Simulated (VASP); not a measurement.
Here is a VASP 6.6.1 calculation.

File POSCAR:

```
Ag
1.0
    0.0000000000      2.0124535000      2.0124535000
    2.0124535000      0.0000000000      2.0124535000
    2.0124535000      2.0124535000      0.0000000000
Ag
1
Direct
    0.0000000000      0.0000000000      0.0000000000
```

INCAR.step1

```
PREC = Accurate
ENCUT = 520
ISMEAR = 0
SIGMA = 0.15
LREAL = F
LASPH = T
NELM = 60
NBANDS = 12
GGA = PE
ALGO = Normal
EDIFF = 1E-4
LWAVE = T
LCHARG = F
```

File INCAR.step2:

```
PREC = Accurate
ENCUT = 520
EDIFF = 1E-6
ISMEAR = 0
SIGMA = 0.15
LREAL = F
LASPH = T
NELM = 60
ALGO = Normal
ISIF = 2
LWAVE = F
LCHARG = F
METAGGA = R2SCAN
LMIXTAU = T
NBANDS = 12
ISTART = 1
```

KPOINTS

```
regular mesh
0
Gamma
  20 20 20
```

Potentials or basis: VASP PAW PBE potentials, release 64 (Ag).

Command:

```bash
$ cat potpaw_PBE.64/Ag/POTCAR > POTCAR
$ cp INCAR.step1 INCAR
$ mpirun -np 1 vasp_std > vasp.out
$ cp INCAR.step2 INCAR
$ mpirun -np 1 vasp_std > vasp.out
```

(1) Predict the band gap on the k mesh.

(2) What does it give for the pressure?

## Answers

(1) zero (an odd number of electrons rules out a gap without spin polarisation).

(2) 7.4 GPa.

Caveat: the cell differs from its parent crystal (strain -0.015 along x and y, -0.015 along z); the cell stands under pressure; the PAW data sets were made with another functional, which shifts forces and pressure a little.

Run time: the r2SCAN single point behind this needed 2.6 min of wall time on one MPI rank of Intel Xeon Platinum 8259CL (Skylake/Cascade Lake). The host was shared with other jobs, which can slow a run.
